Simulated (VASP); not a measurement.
# SnO (P4/nmm) in VASP: settings compared, part 2 of 2

VASP 6.6.1. The steps go on from the part before.

**4. Single point, PBE**

This run uses another cell than the first one, of 18.97 Å³/atom.

Contents of INCAR:

```
SYSTEM = SnO
PREC     = Accurate       ! precision mode
ENCUT    = 1340           ! plane-wave cutoff, eV
EDIFF    = 1E-6           ! SCF threshold, eV
ISMEAR   = -1             ! smearing method
SIGMA    = 0.05           ! smearing width, eV
LREAL    = .False.        ! projectors in reciprocal space
LASPH    = .True.         ! aspherical terms in the spheres
NELM     = 120            ! most SCF steps
ALGO     = Normal         ! electronic algorithm
ISIF     = 2              ! what is computed and relaxed
LWAVE    = .False.        ! write WAVECAR
LCHARG   = .True.         ! write CHGCAR
GGA      = PE             ! functional
LELF     = .True.         ! ELF
LVHAR    = .True.       
NBANDS   = 28             ! bands
GGA_COMPAT= .False.
```

Contents of KPOINTS:

```
Automatic mesh
0
Gamma
  7 7 6
  0 0 0
```

Contents of POSCAR:

```
SnO
1.0
    3.8750508095      0.0000000000      0.0000000000
    0.0000000000      3.8750508095      0.0000000000
    0.0000000000      0.0000000000      5.0527435621
Sn O
2 2
Direct
    0.5000000000      0.0000000000      0.7713212162
    0.0000000000      0.5000000000      0.2286787838
    0.0000000000      0.0000000000      0.0000000000
    0.5000000000      0.5000000000      0.0000000000
```

Potentials or basis: VASP PAW PBE potentials, release 64 (Sn_d, O_h).

Command:

```
> cat potpaw_PBE.64/Sn_d/POTCAR potpaw_PBE.64/O_h/POTCAR > POTCAR
> mpirun -np 1 vasp_std > vasp.out
```

OUTCAR:

```text
SYSTEM = SnO
   PREC = Accurate
   ENCUT = 1340
   EDIFF = 1E-6
   ISMEAR = -1
   LREAL = .False.
   LASPH = .True.
   NELM = 120
   ISIF = 2
   GGA = PE

 ion  position               nearest neighbor table
   1  0.500  0.000  0.771-   3 2.26   4 2.26   4 2.26   3 2.26   2 3.58   2 3.58   2 3.58   2 3.58

   2  0.000  0.500  0.229-   3 2.26   4 2.26   3 2.26   4 2.26   1 3.58   1 3.58   1 3.58   1 3.58

   3  0.000  0.000  0.000-   1 2.26   2 2.26   2 2.26   1 2.26
   4  0.500  0.500  0.000-   1 2.26   2 2.26   1 2.26   2 2.26

  LATTYP: Found a simple tetragonal cell.
 ALAT       =     3.8750508095
 C/A-ratio  =     1.3039167254

  Lattice vectors:

 A1 = (   3.8750508095,   0.0000000000,   0.0000000000)
 A2 = (   0.0000000000,   3.8750508095,   0.0000000000)
 A3 = (   0.0000000000,   0.0000000000,   5.0527435621)

Analysis of symmetry for initial positions (statically):
=====================================================================
 Subroutine PRICEL returns:
 Original cell was already a primitive cell.

 Routine SETGRP: Setting up the symmetry group for a
 simple tetragonal supercell.
[... 172 lines left out ...]

 E-fermi :   6.6821     XC(G=0):  -9.8211

 val. band max:        6.3078488625   @ k =   0.0000   0.0000   0.0000
 cond. band min:       7.0514968757   @ k =   0.4286   0.4286   0.0000
 fundamental gap:      0.7436480132
 Fermi energy:         6.6821073983

 k-point     1 :       0.0000    0.0000    0.0000
  band No.  band energies     occupation
      1     -15.4133      2.00000
      2     -15.0492      2.00000
      3     -15.0465      2.00000
      4     -15.0465      2.00000
      5     -15.0165      2.00000
      6     -15.0031      2.00000
[... 733 lines left out ...]
     27      15.2039      0.00000
     28      16.0608      0.00000

 [... further k-points ...]

------------------------ aborting loop because EDIFF is reached ----------------------------------------

  FORCE on cell =-STRESS in cart. coord.  units (eV):
  Direction    XX          YY          ZZ          XY          YZ          ZX
  --------------------------------------------------------------------------------------
  -------------------------------------------------------------------------------------
  Total       -0.0456456     -0.0456456      0.1345723      0.0000000      0.0000000      0.0000000
  in kB       -0.9638892     -0.9638892      2.8417384      0.0000000      0.0000000      0.0000000
  external PRESSURE =       0.3046533 kB  Pullay stress =       0.0000000 kB

 VOLUME and BASIS-vectors are now :
 -----------------------------------------------------------------------------
  energy-cutoff  :     1340.00
  volume of cell :       75.87
      direct lattice vectors                 reciprocal lattice vectors
     3.875050809  0.000000000  0.000000000     0.258061132  0.000000000  0.000000000
     0.000000000  3.875050809  0.000000000     0.000000000  0.258061132  0.000000000
     0.000000000  0.000000000  5.052743562     0.000000000  0.000000000  0.197912280

 POSITION                                       TOTAL-FORCE (eV/Angst)
 -----------------------------------------------------------------------------------
      1.93753      0.00000      3.89729         0.000000      0.000000     -0.087490
      0.00000      1.93753      1.15546        -0.000000      0.000000      0.087490
      0.00000      0.00000      0.00000        -0.000000      0.000000     -0.000000
      1.93753      1.93753      0.00000        -0.000000      0.000000     -0.000000
 -----------------------------------------------------------------------------------
    total drift:                                0.000000      0.000000     -0.000000

  FREE ENERGIE OF THE ION-ELECTRON SYSTEM (eV)
  ---------------------------------------------------
  free  energy   TOTEN  =       -22.7407167581 eV

  energy  without entropy=      -22.7407017819  energy(sigma->0) =      -22.74070927
```

OSZICAR:

```text
N       E                     dE             d eps       ncg     rms          rms(c)
DAV:   1     0.581242846553E+03    0.58124E+03   -0.33731E+04  2284   0.383E+03
DAV:   2     0.101005219552E+03   -0.48024E+03   -0.46457E+03  2240   0.847E+02
DAV:   3    -0.138573241422E+02   -0.11486E+03   -0.11076E+03  2832   0.244E+02
DAV:   4    -0.261055139448E+02   -0.12248E+02   -0.12049E+02  2664   0.765E+01
DAV:   5    -0.265230957887E+02   -0.41758E+00   -0.41596E+00  2472   0.150E+01    0.118E+01
DAV:   6    -0.227567382323E+02    0.37664E+01   -0.16640E+01  3748   0.445E+01    0.502E+00
DAV:   7    -0.227634766742E+02   -0.67384E-02   -0.22821E+00  2608   0.882E+00    0.263E+00
DAV:   8    -0.227492630080E+02    0.14214E-01   -0.37513E-01  3012   0.428E+00    0.867E-01
DAV:   9    -0.227393682243E+02    0.98948E-02   -0.56882E-02  3644   0.229E+00    0.284E-01
DAV:  10    -0.227410962111E+02   -0.17280E-02   -0.84583E-03  2872   0.814E-01    0.159E-01
DAV:  11    -0.227406791681E+02    0.41704E-03   -0.24800E-03  3576   0.443E-01    0.237E-02
DAV:  12    -0.227407269435E+02   -0.47775E-04   -0.33471E-04  2312   0.111E-01    0.386E-02
DAV:  13    -0.227407184856E+02    0.84579E-05   -0.23785E-05  2788   0.367E-02    0.127E-02
DAV:  14    -0.227407166557E+02    0.18299E-05   -0.10366E-05  2640   0.232E-02    0.199E-03
DAV:  15    -0.227407167581E+02   -0.10234E-06   -0.66297E-07  1284   0.572E-03
   1 F= -.22740717E+02 E0= -.22740709E+02  d E =-.149762E-04
```

stdout:

```text
POSCAR found type information on POSCAR SnO
 POSCAR found :  2 types and       4 ions
 scaLAPACK will be used
 LDA part: xc-table for (Slater+PW92), standard interpolation
 POSCAR, INCAR and KPOINTS ok, starting setup
 FFT: planning ... GRIDC
 FFT: planning ... GRID_SOFT
 FFT: planning ... GRID
 WAVECAR not read
 entering main loop
```

Wall time 5 min (1 thread of Intel Xeon Platinum 8259CL at 2.50GHz (Skylake/Cascade Lake), shared host); peak memory 0.53 GiB.

Results:

```
Free energy            : -22.7407 eV
Pressure               : 0.0 GPa
Largest force          : 0.087 eV/Å
Band gap on the k mesh : 0.74 eV (least direct gap 1.91 eV)
```

Forces in eV/Å, atoms in the order of the input:
```
Sn   0.000  0.000 -0.087
Sn   0.000  0.000  0.087
O    0.000  0.000  0.000
O    0.000  0.000  0.000
```

Levels at points of the mesh, in eV from the valence-band top:
| k point | band 17 | band 18 | band 19 | band 20 | band 21 | band 22 | band 23 | band 24 |
| --- | --- | --- | --- | --- | --- | --- | --- | --- |
| (0.00, 0.00, 0.00) | -3.13 | -2.88 | -2.88 | 0.00 | 1.91 | 4.09 | 4.93 | 4.93 |
| (0.00, 0.00, 0.50) | -3.18 | -2.89 | -2.89 | -1.89 | 1.71 | 3.32 | 3.32 | 3.74 |

Caveat: semilocal functionals underestimate gaps, and a narrow one can read as zero; spin-orbit coupling is left out, which moves the levels of the heavy elements. A k mesh can miss the band edges.

**5. Overview**

```csv
level,cell,gap on the mesh (eV),pressure (GPa),largest force (eV/Å)
"b88 exchange, pbe correlation","a = 3.814, b = 3.814, c = 4.887 Å, 4 atoms, atomic positions A",0.40,3.5,0.41
PBEsol+D4,"a = 3.782, b = 3.782, c = 4.613 Å, 4 atoms, atomic positions B",none,0.2,0.08
PBE,"a = 3.875, b = 3.875, c = 5.053 Å, 4 atoms, atomic positions C",0.74,0.0,0.09
```

Alike in all rows: task single point; potentials or basis VASP PAW PBE potentials, release 64 (Sn_d, O_h); no spin polarisation; k mesh 7 × 7 × 6; cutoff (eV) 1340; smearing fermi-dirac 0.05 eV.

Caveats: semilocal functionals underestimate gaps, and a narrow one can read as zero; spin-orbit coupling is left out, which moves the levels of the heavy elements; the PAW data sets were made with another functional, which shifts forces and pressure a little (at least some runs); the cell stands under pressure (at least some runs).

Total energies depend on the potentials used, so only differences within one code and one set of settings carry meaning.

The gap in the log of VASP goes by the Fermi energy; the results here count the filled bands.